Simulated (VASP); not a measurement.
A run of VASP 6.6.1 is set up as follows.

Contents of INCAR:

```
SYSTEM = CdGa
PREC = Accurate
ENCUT = 520
EDIFF = 1E-6
ISMEAR = 0
SIGMA = 0.1
LREAL = .FALSE.
LASPH = .TRUE.
NELM = 80
ALGO = Fast
ISIF = 2
LWAVE = .FALSE.
LCHARG = .FALSE.
GGA = PE
NBANDS = 20
```

KPOINTS

```
regular mesh
0
G
  18 18 14
  0 0 0
```

POSCAR

```
CdGa
1.0
    3.1656123853      0.0000000000      0.0000000000
    0.0000000000      3.1656123853      0.0000000000
    0.0000000000      0.0000000000      4.2479404136
Cd Ga
1 1
Direct
    0.5000000000      0.5000000000      0.5000000000
    0.0000000000      0.0000000000      0.0000000000
```

Potentials or basis: VASP PAW PBE potentials, release 64 (Cd, Ga_d).

Launch:

```sh
$ cat potpaw_PBE.64/Cd/POTCAR potpaw_PBE.64/Ga_d/POTCAR > POTCAR
$ mpirun -np 1 vasp_std > vasp.out
```

Task: Predict the pressure.

Result: 0.2 GPa.

Task: What does it give for the band gap on the k mesh?

Result: Zero (an odd number of electrons rules out a gap without spin polarisation).

Time and hardware: the PBE single point behind this (2 atoms in its input) took 2.8 min of wall time on one MPI rank of AMD EPYC 7R13 (Zen 3). The host was shared, so the time is rough.
